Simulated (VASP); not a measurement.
# SiO2 (Cm) in VASP: notebook, part 2 of 2

VASP 6.6.1. The steps go on from the part before.

### Step 3. Single point, PBE

INCAR reads:

```
SYSTEM = SiO2
PREC     = Accurate       ! precision mode
ENCUT    = 520            ! plane-wave cutoff, eV
EDIFF    = 1E-6           ! SCF threshold, eV
ISMEAR   = 0              ! smearing method
SIGMA    = 0.01           ! smearing width, eV
LREAL    = .False.        ! projectors in reciprocal space
LASPH    = .True.         ! aspherical terms in the spheres
NELM     = 80             ! most SCF steps
ALGO     = Normal         ! electronic algorithm
ISIF     = 2              ! what is computed and relaxed
LWAVE    = .False.        ! write WAVECAR
LCHARG   = .False.        ! write CHGCAR
GGA      = PE             ! functional
NBANDS   = 25             ! bands
```

KPOINTS reads:

```
regular mesh
0
Gamma
  6 6 8
  0 0 0
```

POSCAR reads:

```
SiO2
1.0
    4.1773000000      0.0000000000      0.0000000000
    0.0000000000      4.1773000000      0.0000000000
    0.0000000000      0.0000000000      2.6652000000
Si O
2 4
Direct
    0.0000000000      0.0000000000      0.0000000000
    0.5000000000      0.5000000000      0.5000000000
    0.3059000000      0.3059000000     -0.0037520636
    0.1941000000      0.8059000000      0.5000000000
    0.6941000000      0.6941000000      0.0000000000
    0.8059000000      0.1941000000      0.5000000000
```

Potentials or basis: VASP PAW PBE potentials, release 64 (Si, O).

On the command line:

```console
$ cat potpaw_PBE.64/Si/POTCAR potpaw_PBE.64/O/POTCAR > POTCAR
$ mpirun -np 1 vasp_std > vasp.out
```

OUTCAR:

```text
SYSTEM = SiO2
   PREC = Accurate
   ENCUT = 520
   EDIFF = 1E-6
   ISMEAR = 0
   LREAL = .False.
   LASPH = .True.
   NELM = 80
   ISIF = 2
   GGA = PE

 ion  position               nearest neighbor table
   1  0.000  0.000  0.000-   4 1.76   6 1.76   4 1.76   6 1.76   5 1.81   3 1.81
   2  0.500  0.500  0.500-   3 1.75   5 1.76   5 1.76   3 1.77   4 1.81   6 1.81
   3  0.306  0.306  0.996-   2 1.75   2 1.77   1 1.81
   4  0.194  0.806  0.500-   1 1.76   1 1.76   2 1.81
   5  0.694  0.694  0.000-   2 1.76   2 1.76   1 1.81
   6  0.806  0.194  0.500-   1 1.76   1 1.76   2 1.81

  LATTYP: Found a simple tetragonal cell.
 ALAT       =     4.1773000000
 C/A-ratio  =     0.6380197735

  Lattice vectors:

 A1 = (   4.1773000000,   0.0000000000,   0.0000000000)
 A2 = (   0.0000000000,   4.1773000000,   0.0000000000)
 A3 = (   0.0000000000,   0.0000000000,   2.6652000000)

Analysis of symmetry for initial positions (statically):
=====================================================================
 Subroutine PRICEL returns:
 Original cell was already a primitive cell.

 Routine SETGRP: Setting up the symmetry group for a
 simple tetragonal supercell.

[... 171 lines left out ...]

  energy without entropy =      -46.25311267  energy(sigma->0) =      -46.25311267

 E-fermi :   8.4229     XC(G=0): -12.2781

 val. band max:        8.2618812898   @ k =   0.0000   0.0000   0.0000
 cond. band min:      13.8862650532   @ k =   0.0000   0.0000   0.0000
 fundamental gap:      5.6243837634
 Fermi energy:         8.4228519599

 k-point     1 :       0.0000    0.0000    0.0000
  band No.  band energies     occupation
      1     -14.3357      2.00000
      2     -10.6977      2.00000
      3     -10.6977      2.00000
      4     -10.4570      2.00000
      5      -2.6409      2.00000
      6       1.8075      2.00000
[... 661 lines left out ...]
     24      21.8050      0.00000
     25      22.6545      0.00000

 [... further k-points ...]
[... 5 lines left out ...]
  --------------------------------------------------------------------------------------
  -------------------------------------------------------------------------------------
  Total        3.1053587      3.1053587      3.7264164      0.0018638     -0.0342757     -0.0342757
  in kB      106.9796598    106.9796598    128.3751100      0.0642064     -1.1807982     -1.1807981
  external PRESSURE =     114.1114766 kB  Pullay stress =       0.0000000 kB

 VOLUME and BASIS-vectors are now :
 -----------------------------------------------------------------------------
  energy-cutoff  :      520.00
  volume of cell :       46.51
      direct lattice vectors                 reciprocal lattice vectors
     4.177300000  0.000000000  0.000000000     0.239389079  0.000000000  0.000000000
     0.000000000  4.177300000  0.000000000     0.000000000  0.239389079  0.000000000
     0.000000000  0.000000000  2.665200000     0.000000000  0.000000000  0.375206363

 POSITION                                       TOTAL-FORCE (eV/Angst)
 -----------------------------------------------------------------------------------
      0.00000      0.00000      0.00000         0.000098      0.000098     -0.012725
      2.08865      2.08865      1.33260         0.002360      0.002360     -0.109612
      1.27784      1.27784      2.65520        -0.072691     -0.072691      0.205993
      0.81081      3.36649      1.33260         0.070173     -0.070209     -0.042981
      2.89946      2.89946      0.00000         0.070269      0.070269      0.002306
      3.36649      0.81081      1.33260        -0.070209      0.070173     -0.042981
 -----------------------------------------------------------------------------------
    total drift:                               -0.000003     -0.000003     -0.000346

  FREE ENERGIE OF THE ION-ELECTRON SYSTEM (eV)
  ---------------------------------------------------
  free  energy   TOTEN  =       -46.2531126737 eV

  energy  without entropy=      -46.2531126737  energy(sigma->0) =      -46.25311267
```

OSZICAR:

```text
N       E                     dE             d eps       ncg     rms          rms(c)
DAV:   1     0.134138801862E+03    0.13414E+03   -0.17723E+04  4490   0.123E+03
DAV:   2    -0.441363304159E+02   -0.17828E+03   -0.17170E+03  5602   0.280E+02
DAV:   3    -0.508576324580E+02   -0.67213E+01   -0.66942E+01  5971   0.518E+01
DAV:   4    -0.509003802717E+02   -0.42748E-01   -0.42736E-01  5172   0.482E+00
DAV:   5    -0.509007252721E+02   -0.34500E-03   -0.34494E-03  6008   0.408E-01    0.176E+01
DAV:   6    -0.461898376076E+02    0.47109E+01   -0.13198E+01  5625   0.245E+01    0.811E+00
DAV:   7    -0.462322555745E+02   -0.42418E-01   -0.81027E-01  5656   0.518E+00    0.295E+00
DAV:   8    -0.462464064881E+02   -0.14151E-01   -0.26963E-02  5532   0.141E+00    0.109E+00
DAV:   9    -0.462529269015E+02   -0.65204E-02   -0.97558E-03  5732   0.831E-01    0.264E-01
DAV:  10    -0.462531256567E+02   -0.19876E-03   -0.40930E-04  5541   0.146E-01    0.421E-02
DAV:  11    -0.462531117973E+02    0.13859E-04   -0.69879E-05  5826   0.607E-02    0.762E-03
DAV:  12    -0.462531126737E+02   -0.87640E-06   -0.43381E-06  5433   0.151E-02
   1 F= -.46253113E+02 E0= -.46253113E+02  d E =-.574873-117
```

It took 93 s on 1 thread of Intel Xeon 8259CL, shared host; peak memory 0.2 GiB.

Results:

- Free energy: -46.2531 eV
- Pressure: 11.4 GPa
- Largest force: 0.230 eV/Å
- Band gap on the k mesh: 5.62 eV

Forces in eV/Å, atoms in the order of the input:
```
Si   0.000  0.000 -0.013
Si   0.002  0.002 -0.110
O   -0.073 -0.073  0.206
O    0.070 -0.070 -0.043
O    0.070  0.070  0.002
O   -0.070  0.070 -0.043
```

Caveat: the cell stands under pressure. A k mesh can miss the band edges.

### Step 4. Single point, PBE

INCAR reads:

```
PREC = Accurate ; ENCUT = 520
EDIFF = 1E-6 ; ISMEAR = 0
SIGMA = 0.01 ; LREAL = False
LASPH = True ; NELM = 60
ALGO = Normal ; ISIF = 2
LWAVE = False ; LCHARG = True
GGA = PE ; LELF = True
LVHAR = True ; NBANDS = 25
```

KPOINTS reads:

```
regular mesh
0
Gamma
  6 6 8
```

Changes to POSCAR since step 3:

```diff
@@ -10,3 +10,3 @@
     0.5000000000      0.5000000000      0.5000000000
-    0.3059000000      0.3059000000     -0.0037520636
+    0.3059000000      0.3059000000      0.0037520636
     0.1941000000      0.8059000000      0.5000000000
```

On the command line:

```console
$ cat potpaw_PBE.64/Si/POTCAR potpaw_PBE.64/O/POTCAR > POTCAR
$ mpirun -np 1 vasp_std > vasp.out
```

Run time: 82 s. Hardware: 1 thread of Intel Xeon 8259CL, shared host; peak memory 0.2 GiB.

The run converged. Its results:

```
Free energy            : -46.2531 eV
Pressure               : 11.4 GPa
Largest force          : 0.230 eV/Å
Band gap on the k mesh : 5.62 eV
```

Forces in eV/Å, atoms in the order of the input:
```
Si   0.000  0.000  0.013
Si   0.002  0.002  0.110
O   -0.073 -0.073 -0.206
O    0.070 -0.070  0.043
O    0.070  0.070 -0.002
O   -0.070  0.070  0.043
```

Stress tensor (GPa, compression positive):
```
10.70  0.01  0.12
 0.01 10.70  0.12
 0.12  0.12 12.84
```

Levels at points of the mesh, in eV from the valence-band top:
```
           k point  band 14  band 15  band 16  band 17  band 18  band 19
(0.00, 0.00, 0.00)    -0.88    -0.88     0.00     5.62     6.72     8.52
(0.50, 0.00, 0.00)    -2.69    -1.07    -1.07     7.76     7.76     9.10
(0.50, 0.50, 0.00)    -2.68    -2.29    -2.29     7.45     7.45    10.09
(0.00, 0.00, 0.50)    -3.06    -2.69    -2.69     9.09     9.13    12.65
(0.50, 0.00, 0.50)    -2.28    -1.77    -1.76     8.78     8.82     9.87
(0.50, 0.50, 0.50)    -1.77    -1.56    -1.56     7.18     7.19    11.04
```

Caveat: the cell stands under pressure. A hybrid or GW would open this gap; PBE tends to underestimate it.

### Step 5. Single point, PBE

INCAR reads:

```
PREC = Accurate
ENCUT = 520
EDIFF = 1E-6
ISMEAR = 0
SIGMA = 0.01
LREAL = F
LASPH = T
NELM = 60
ALGO = Normal
ISIF = 2
LWAVE = F
LCHARG = F
GGA = PE
NBANDS = 25
```

KPOINTS reads:

```
Automatic mesh
0
Gamma
  6 6 8
```

Changes to POSCAR since step 4:

```diff
@@ -10,3 +10,3 @@
     0.5000000000      0.5000000000      0.5000000000
-    0.3059000000      0.3059000000      0.0037520636
+    0.3059000000      0.3059000000      0.0075041273
     0.1941000000      0.8059000000      0.5000000000
```

On the command line:

```console
$ cat potpaw_PBE.64/Si/POTCAR potpaw_PBE.64/O/POTCAR > POTCAR
$ mpirun -np 1 vasp_std > vasp.out
```

It took 84 s on 1 thread of Intel Xeon 8259CL, shared host; peak memory 0.2 GiB.

It converged, with:

| Quantity | Value |
| --- | --- |
| Free energy | -46.2500 eV |
| Pressure | 11.4 GPa |
| Largest force | 0.428 eV/Å |
| Band gap on the k mesh | 5.62 eV |

Forces in eV/Å, atoms in the order of the input:
```
Si   0.000  0.000  0.026
Si   0.009  0.009  0.219
O   -0.080 -0.080 -0.412
O    0.070 -0.070  0.086
O    0.070  0.070 -0.005
O   -0.070  0.070  0.086
```

Stress tensor (GPa, compression positive):
```
10.73  0.02  0.24
 0.02 10.73  0.24
 0.24  0.24 12.86
```

Levels at points of the mesh, in eV from the valence-band top:
```
           k point  band 14  band 15  band 16  band 17  band 18  band 19
(0.00, 0.00, 0.00)    -0.88    -0.88     0.00     5.62     6.72     8.52
(0.50, 0.00, 0.00)    -2.69    -1.07    -1.07     7.76     7.76     9.10
(0.50, 0.50, 0.00)    -2.67    -2.29    -2.29     7.44     7.45    10.08
(0.00, 0.00, 0.50)    -3.05    -2.69    -2.68     9.07     9.15    12.63
(0.50, 0.00, 0.50)    -2.28    -1.78    -1.75     8.76     8.84     9.87
(0.50, 0.50, 0.50)    -1.77    -1.56    -1.56     7.18     7.20    11.04
```

Caveat: the cell stands under pressure. A k mesh can miss the band edges.
